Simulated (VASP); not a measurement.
# AlGaN2 (P3m1) in VASP: further runs, part 2 of 3

VASP 6.6.1.

### 4 Single point, LDA (strain -0.0150 x Voigt [0, 0, 1, 0, 0, 0])

Input file INCAR:

```
ALGO = Normal
EDIFF = 1E-6
ENCUT = 600
GGA = CA
GGA_COMPAT = False
ISIF = 2
ISMEAR = 0
LASPH = True
LCHARG = False
LREAL = False
LWAVE = False
NBANDS = 21
NELM = 120
PREC = Accurate
SIGMA = 0.05
```

Input file KPOINTS:

```
k-points
0
Gamma
  9 9 6
```

Input file POSCAR:

```
AlGaN2
1.0
    3.1452826441      0.0000000000      0.0000000000
   -1.5726413220      2.7238946719      0.0000000000
    0.0000000000      0.0000000000      5.0204403240
Al Ga N
1 1 2
Direct
    0.0000000000      0.0000000000      0.9992637700
    0.6666666667      0.3333333333      0.4971742100
    0.6666666667      0.3333333333      0.1118036400
    0.0000000000      0.0000000000      0.6281583900
```

Potentials or basis: VASP PAW LDA potentials, release 64 (Al, Ga_d, N).

Launch:

```bash
$ cat potpaw_LDA.64/Al/POTCAR potpaw_LDA.64/Ga_d/POTCAR potpaw_LDA.64/N/POTCAR > POTCAR
$ mpirun -np 1 vasp_std > vasp.out
```

OUTCAR:

```text
EDIFF = 1E-6
   ENCUT = 600
   GGA = CA
   ISIF = 2
   ISMEAR = 0
   LASPH = True
   LREAL = False
   NELM = 120
   PREC = Accurate

 ion  position               nearest neighbor table
   1  0.000  0.000  0.999-   4 1.86   3 1.90   3 1.90   3 1.90   2 3.09   2 3.09   2 3.09   2 3.11
                             2 3.11   2 3.11
   2  0.667  0.333  0.497-   4 1.93   4 1.93   4 1.93   3 1.93   1 3.09   1 3.09   1 3.09   1 3.11
                             1 3.11   1 3.11
   3  0.667  0.333  0.112-   1 1.90   1 1.90   1 1.90   2 1.93
   4  0.000  0.000  0.628-   1 1.86   2 1.93   2 1.93   2 1.93

  LATTYP: Found a hexagonal cell.
 ALAT       =     3.1452826441
 C/A-ratio  =     1.5961809771

  Lattice vectors:

 A1 = (   3.1452826441,   0.0000000000,   0.0000000000)
 A2 = (  -1.5726413220,   2.7238946719,   0.0000000000)
 A3 = (   0.0000000000,   0.0000000000,   5.0204403240)

Analysis of symmetry for initial positions (statically):
=====================================================================
 Subroutine PRICEL returns:
 Original cell was already a primitive cell.

 Routine SETGRP: Setting up the symmetry group for a
 hexagonal supercell.

 Subroutine GETGRP returns: Found  6 space group operations
 (whereof  6 operations were pure point group operations)
 out of a pool of 24 trial point group operations.

The static configuration has the point symmetry C_3v.

Analysis of symmetry for dynamics (positions and initial velocities):
=====================================================================
 Subroutine PRICEL returns:
 Original cell was already a primitive cell.

 Routine SETGRP: Setting up the symmetry group for a
 hexagonal supercell.

 Subroutine GETGRP returns: Found  6 space group operations
 (whereof  6 operations were pure point group operations)
 out of a pool of 24 trial point group operations.

The dynamic configuration has the point symmetry C_3v.

 Subroutine INISYM returns: Found  6 space group operations
 (whereof  6 operations are pure point group operations),
 and found     1 'primitive' translations

----------------------------------------------------------------------------------------

                                     Primitive cell

  volume of cell :      43.0122

  direct lattice vectors                    reciprocal lattice vectors
     3.145282644  0.000000000  0.000000000     0.317936451  0.183560695  0.000000000
    -1.572641322  2.723894672  0.000000000     0.000000000  0.367121391  0.000000000
     0.000000000  0.000000000  5.020440324     0.000000000  0.000000000  0.199185716

  length of vectors
     3.145282644  3.145282644  5.020440324     0.367121391  0.367121391  0.199185716

  position of ions in fractional coordinates (direct lattice)
     0.000000000  0.000000000  0.999263770
     0.666666667  0.333333333  0.497174210
     0.666666667  0.333333333  0.111803640
     0.000000000  0.000000000  0.628158390

  ion indices of the primitive-cell ions
   primitive index   ion index
                 1           1
                 2           2
[... 22 lines left out ...]
     0.000000000  0.000000000  0.000000000

 Subroutine IBZKPT returns following result:
 ===========================================

 Found     62 irreducible k-points:

 Following reciprocal coordinates:
            Coordinates               Weight
  0.000000  0.000000  0.000000      1.000000
  0.111111 -0.000000  0.000000      6.000000
  0.222222 -0.000000  0.000000      6.000000
  0.333333 -0.000000  0.000000      6.000000
  0.444444 -0.000000  0.000000      6.000000
  0.111111  0.111111  0.000000      6.000000
[... 16 lines left out ...]
  0.222222  0.111111  0.166667     12.000000
 -0.111111  0.333333  0.166667     12.000000
 [... further k-points ...]
   k-points           NKPTS =     62   k-points in BZ     NKDIM =     62   number of bands    NBANDS=     21
   number of dos      NEDOS =    301   number of ions     NIONS =      4
   total plane-waves  NPLWV =  31360
   dimension x,y,z NGX =    28 NGY =   28 NGZ =   40
   dimension x,y,z NGXF=    56 NGYF=   56 NGZF=   80
   ions per type =               1   1   2
   NGX,Y,Z   is equivalent  to a cutoff of  14.80, 14.80, 13.25 a.u.
   NGXF,Y,Z  is equivalent  to a cutoff of  29.60, 29.60, 26.49 a.u.
 SYSTEM =  unknown system
   PREC   = accura    normal or accurate (medium, high low for compatibility)
   ISTART =      0    job   : 0-new  1-cont  2-samecut
   ICHARG =      2    charge: 1-file 2-atom 10-const
   ISPIN  =      1    spin polarized calculation?
   LNONCOLLINEAR =      F non collinear calculations
   LSORBIT =      F    spin-orbit coupling
   LASPH  =      T    aspherical Exc in radial PAW
   ENCUT  =  600.0 eV  44.10 Ry    6.64 a.u.   6.28  6.28 10.03*2*pi/ulx,y,z
   NELM   =    120;   NELMIN=  2; NELMDL= -5     # of ELM steps
   EDIFF  = 0.1E-05   stopping-criterion for ELM
   LREAL  =      F    real-space projection
   EDIFFG = 0.1E-04   stopping-criterion for IOM
   NSW    =      0    number of steps for IOM
   IBRION =     -1    ionic relax: 0-MD 1-quasi-New 2-CG
   NFREE  =      0    steps in history (QN), initial steepest desc. (CG)
   ISIF   =      2    stress and relaxation
   ISYM   =      2    0-nonsym 1-usesym 2-fastsym
   POTIM  = 0.5000    time-step for ionic-motion
   TEBEG  =    0.0;   TEEND  =   0.0 temperature during run
   PSTRESS=    0.0 pullay stress
   NELECT =      26.0000    total number of electrons
   NUPDOWN=      -1.0000    fix difference up-down
   EMIN   =  10.00;   EMAX   =-10.00  energy-range for DOS
   EFERMI =   0.00;   METHOD = LEGACY
   ISMEAR =     0;   SIGMA  =   0.05  broadening in eV -4-tet -1-fermi 0-gaus
   EFERMI_NEDOS =   21; number of points for ismear=-14 and -15
   IALGO  =     38    algorithm
   IMIX   =      4    mixing-type and parameters
     AMIX     =   0.40;   BMIX     =  1.00
     AMIX_MAG =   1.60;   BMIX_MAG =  1.00
  volume/ion in A,a.u.               =      10.75        72.57
  Fermi-wavevector in a.u.,A,eV,Ry     =   1.384210  2.615778 26.069274  1.916038
  Thomas-Fermi vector in A             =   2.508736
   LORBIT       =      0    0 simple, 1 ext, 2 COOP (PROOUT), +10 PAW based schemes
   GGA     = CA    functional components
   LHFCALC =     F    Hartree Fock is set to
   AEXX    =    0.0000 exact exchange contribution
   IVDW    =     0    specifies the selected vdW correction
   LEPSILON=     F    determine dielectric tensor
   LRPA    =     F    only Hartree local field effects (RPA)
 non-spin polarized calculation
 Gauss-broadening in eV      SIGMA  =   0.05
  energy-cutoff  :      600.00
  volume of cell :       43.01
 maximum number of plane-waves:      1456
 NGX is ok and might be reduce to    28
   NGX = 13   NGY = 13   NGZ = 21

 number of electron      25.9999999 magnetization

 Free energy of the ion-electron system (eV)
  ---------------------------------------------------
  ext. energy  EPLUGINS =         0.00000000
  ---------------------------------------------------
  free energy    TOTEN  =       -30.33513951 eV

  energy without entropy =      -30.33513951  energy(sigma->0) =      -30.33513951

 E-fermi :   5.9010     XC(G=0): -11.7836

 val. band max:        5.6545585260   @ k =   0.0000   0.0000   0.0000
 cond. band min:       8.7064942095   @ k =   0.0000   0.0000   0.0000
 fundamental gap:      3.0519356834
 Fermi energy:         5.9010495703

 k-point     1 :       0.0000    0.0000    0.0000
  band No.  band energies     occupation
      1      -9.9583      2.00000
      2      -8.6697      2.00000
      3      -7.5792      2.00000
      4      -7.5792      2.00000
      5      -7.3030      2.00000
      6      -7.3030      2.00000
[... 565 lines left out ...]
     20      17.4576      0.00000
     21      18.9882      0.00000

 [... further k-points ...]

------------------------ aborting loop because EDIFF is reached ----------------------------------------

  FORCE on cell =-STRESS in cart. coord.  units (eV):
  Direction    XX          YY          ZZ          XY          YZ          ZX
  --------------------------------------------------------------------------------------
  -------------------------------------------------------------------------------------
  Total       -0.9186108     -0.9186108      0.8110062     -0.0000000     -0.0000000      0.0000000
  in kB      -34.2176636    -34.2176636     30.2094605     -0.0000000     -0.0000000      0.0000000
  external PRESSURE =     -12.7419556 kB  Pullay stress =       0.0000000 kB

 VOLUME and BASIS-vectors are now :
 -----------------------------------------------------------------------------
  energy-cutoff  :      600.00
  volume of cell :       43.01
      direct lattice vectors                 reciprocal lattice vectors
     3.145282644  0.000000000  0.000000000     0.317936451  0.183560695  0.000000000
    -1.572641322  2.723894672  0.000000000     0.000000000  0.367121391  0.000000000
     0.000000000  0.000000000  5.020440324     0.000000000  0.000000000  0.199185716

 POSITION                                       TOTAL-FORCE (eV/Angst)
 -----------------------------------------------------------------------------------
      0.00000      0.00000      5.01674        -0.000000     -0.000000      0.225026
      1.57264      0.90796      2.49603         0.000000      0.000000      0.172257
      1.57264      0.90796      0.56130        -0.000000      0.000000     -0.041430
      0.00000      0.00000      3.15363         0.000000     -0.000000     -0.355853
 -----------------------------------------------------------------------------------
    total drift:                               -0.000000      0.000000      0.000881

  FREE ENERGIE OF THE ION-ELECTRON SYSTEM (eV)
  ---------------------------------------------------
  free  energy   TOTEN  =       -30.3351395135 eV

  energy  without entropy=      -30.3351395135  energy(sigma->0) =      -30.33513951
```

OSZICAR:

```text
N       E                     dE             d eps       ncg     rms          rms(c)
DAV:   1     0.209409942590E+03    0.20941E+03   -0.13516E+04  2758   0.203E+03
DAV:   2    -0.868518926192E+01   -0.21810E+03   -0.20423E+03  2829   0.479E+02
DAV:   3    -0.342915762418E+02   -0.25606E+02   -0.25240E+02  3043   0.120E+02
DAV:   4    -0.350427987874E+02   -0.75122E+00   -0.74950E+00  3175   0.219E+01
DAV:   5    -0.350565823447E+02   -0.13784E-01   -0.13782E-01  2963   0.292E+00    0.116E+01
DAV:   6    -0.304158072488E+02    0.46408E+01   -0.14633E+01  3883   0.514E+01    0.390E+00
DAV:   7    -0.303990699631E+02    0.16737E-01   -0.94814E-01  2879   0.754E+00    0.264E+00
DAV:   8    -0.303457194725E+02    0.53350E-01   -0.17992E-01  3215   0.386E+00    0.889E-01
DAV:   9    -0.303348258220E+02    0.10894E-01   -0.33744E-02  3498   0.281E+00    0.327E-01
DAV:  10    -0.303352076618E+02   -0.38184E-03   -0.58207E-03  3058   0.517E-01    0.111E-01
DAV:  11    -0.303351447414E+02    0.62920E-04   -0.22753E-04  3277   0.123E-01    0.360E-02
DAV:  12    -0.303351396188E+02    0.51226E-05   -0.28270E-05  3113   0.513E-02    0.158E-02
DAV:  13    -0.303351395135E+02    0.10531E-06   -0.27723E-06  2897   0.143E-02
   1 F= -.30335140E+02 E0= -.30335140E+02  d E =-.323648E-14
```

Wall time 79 s (1 thread of Intel Xeon 8481C, shared host); peak memory 0.2 GiB.

What came out:

| Property | Result |
| --- | --- |
| Free energy | -30.3351 eV |
| Pressure | -1.3 GPa |
| Largest force | 0.356 eV/Å |
| Band gap on the k mesh | 3.05 eV |

Forces on the atoms (eV/Å):
```
Al   0.000  0.000  0.225
Ga   0.000  0.000  0.172
N    0.000  0.000 -0.041
N    0.000  0.000 -0.356
```

Caveat: the cell differs from its parent crystal (strain -0.0150 x Voigt [0, 0, 1, 0, 0, 0]); the stress differs along the axes, from -3 to 3 GPa.

### 5 Single point, LDA (strain -0.0300 x Voigt [0, 0, 1, 0, 0, 0])

Input file INCAR:

```
  ALGO = Normal
  EDIFF = 1E-6
  ENCUT = 600
  GGA_COMPAT = F
  ISIF = 2
  ISMEAR = 0
  LASPH = T
  LCHARG = T
  LELF = T
  LREAL = F
  LVHAR = T
  LWAVE = F
  NBANDS = 21
  NELM = 120
  PREC = Accurate
  SIGMA = 0.05
```

KPOINTS is that of step 4.

POSCAR: that of step 4 with these lines changed.

```diff
@@ -4,3 +4,3 @@
    -1.5726413220      2.7238946719      0.0000000000
-    0.0000000000      0.0000000000      5.0204403240
+    0.0000000000      0.0000000000      4.9439869181
 Al Ga N
```

Launch:

```bash
$ cat potpaw_LDA.64/Al/POTCAR potpaw_LDA.64/Ga_d/POTCAR potpaw_LDA.64/N/POTCAR > POTCAR
$ mpirun -np 1 vasp_std > vasp.out
```

Wall time 52 s (1 thread of Intel Xeon 8481C, shared host); peak memory 0.2 GiB.

Results (log left out):

```
Free energy            : -30.3060 eV
Pressure               : 2.1 GPa
Largest force          : 0.619 eV/Å
Band gap on the k mesh : 3.20 eV
```

Forces in eV/Å, atoms in the order of the input:
```
Al   0.000  0.000  0.489
Ga   0.000  0.000  0.389
N    0.000  0.000 -0.259
N    0.000  0.000 -0.619
```

Stress tensor (GPa, compression positive):
```
-2.43  0.00  0.00
 0.00 -2.43  0.00
 0.00  0.00 11.10
```

Levels at points of the mesh, in eV from the valence-band top:
```tsv
k point	band 10	band 11	band 12	band 13	band 14	band 15	band 16	band 17
(0.00, 0.00, 0.00)	-1.21	0.00	0.00	0.00	3.20	5.46	10.01	10.34
(0.00, 0.00, 0.50)	-0.96	-0.96	-0.27	-0.27	5.05	5.76	9.22	9.86
```

Caveat: the cell differs from its parent crystal (strain -0.0300 x Voigt [0, 0, 1, 0, 0, 0]); the stress differs along the axes, from -2 to 11 GPa.

(Continued in part 3 of 3.)
